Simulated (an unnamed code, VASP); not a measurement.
One calculation of Ga, two programs

INCAR

```
PREC = Accurate ; ENCUT = 520
EDIFF = 1E-7 ; ISMEAR = -1
SIGMA = 0.05 ; LREAL = F
LASPH = T ; NELM = 60
ALGO = Normal ; ISIF = 2
LWAVE = F ; LCHARG = T
GGA = PE ; LELF = T
LVHAR = T ; NBANDS = 34
```

File KPOINTS:

```
regular mesh
0
Gamma
  9 9 8
```

Contents of POSCAR:

```
Ga
1.0
    2.3126860000     -3.8562302500      0.0235057500
    2.1980140000      3.7885697500     -0.0911662500
   -0.0677505000     -0.0677505000      4.5167000000
Ga
4
Direct
    0.1525000000      0.8475000000      0.0785000000
    0.6525000000      0.3475000000      0.4215000000
    0.8475000000      0.1525000000      0.9215000000
    0.3475000000      0.6525000000      0.5785000000
```

Input for the unnamed code:

```yaml
crystal:
  lattice:
    - [2.312686, -3.85623025, 0.02350575]
    - [2.198014, 3.78856975, -0.09116625]
    - [-0.0677505, -0.0677505, 4.5167]
  atoms:
    - { symbol: Ga, position: [0.1525, 0.8475, 0.0785] }
    - { symbol: Ga, position: [0.6525, 0.3475, 0.4215] }
    - { symbol: Ga, position: [0.8475, 0.1525, 0.9215] }
    - { symbol: Ga, position: [0.3475, 0.6525, 0.5785] }
kpoints:
  mp_grid: { grid: [9, 9, 8] }
  band_path:
    path:
      - [0.0, 0.0, 0.0]
      - [0.0, 0.0, 0.5]
      - [0.5, 0.0, 0.0]
      - [0.0, 0.0, 0.0]
      - [0.0, 0.5, 0.0]
      - [-0.5, 0.5, -0.5]
      - [0.0, 0.0, 0.0]
      - [-0.5, 0.5, 0.0]
      - [0.0, 0.5, -0.5]
    npoints: 5
scf:
  occupations: { method: fermi_dirac, width: 0.05 }
hamiltonian:
  xc: pbe
  pseudopotentials: { kind: all_electron, lapw: { basis_error: 0.001 } }
output:
  forces: true
  stress: true
  eigenvalues: true
```

Change from the starting cell: equal xy, yz and zx shear strains of -3 %.

Alike in both runs: task single point; functional PBE; k mesh 9 × 9 × 8; occupations fermi-dirac, width 0.05 eV; no spin polarisation.

|  | VASP | unnamed code |
| --- | --- | --- |
| version | VASP 6.6.1 | unnamed code |
| potentials or method | VASP PAW PBE potentials, release 64 (Ga_d), cutoff 520 eV | all-electron LAPW, scalar-relativistic |

```csv
,VASP,unnamed code,unnamed code less VASP
pressure (GPa),2.6,2.5,-0.14
"traceless stress, the component that is largest in VASP (GPa)",1.67,1.64,-0.035
rms of the force components (eV/Å),0.255,0.254,-0.0005
```

Atom by atom the forces differ by 0.001 eV/Å (rms over components). The unnamed code ran all-electron here, and VASP with PAW potentials.

How long it took:

|  | unnamed code | VASP |
| --- | --- | --- |
| wall time | 7.4 min | not given |
| run on | 1 thread | 1 core |
| processor | Arm Neoverse V1 | AMD EPYC 7R43 (Zen 3) |
| launch command | `dft run input.yaml --threads 1 --pin off --max-ram 6144MiB --backend cpu --events-out ev --progress --plain --runs-dir out` | `mpirun -np 1 vasp_std > vasp.out` |

Each run was timed once on a host shared with other jobs, which can slow it. A run may also have computed things that aren't shown. The unnamed code was a development build. These times show the scale of the cost.
